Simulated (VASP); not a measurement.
PaS:

```
CELL_PARAMETERS angstrom
0.00000 3.12725 3.12725
3.12725 0.00000 3.12725
3.12725 3.12725 0.00000
ATOMIC_POSITIONS crystal
Pa 0.00000 0.00000 0.00000
S 0.25000 0.25000 0.25000
```

Base run:

- Program: VASP 6.6.1
- Functional: PBE
- Potentials or basis: VASP PAW PBE potentials, release 64 (Pa, S)
- Cutoff: 520 eV
- k mesh: 8 × 8 × 8
- Occupations: gaussian, width 0.05 eV
- Spin: collinear spin
- Starting moments: [2.0, 0.0] μB
- Hubbard terms: Pa f U = 3.0 eV

Its results: pressure -1.5 GPa; net moment 1.17 μB per cell; site moments Pa +1.07; S -0.04 μB.

Q: The run is repeated on the same cell with these changes: k mesh from 8 × 8 × 8 to 4 × 4 × 4. What comes out?

A: Pressure -1.5 GPa; net moment 0.81 μB per cell; site moments Pa +0.87; S -0.05 μB.

Caveats: some runs use coarse meshes.

Time and hardware: of two timed runs behind this (PBE+U single point), the shorter took 35 s of wall time and the longer 1.9 min, on one MPI rank of Intel Xeon Platinum 8559C (Emerald Rapids). Shared hosts.
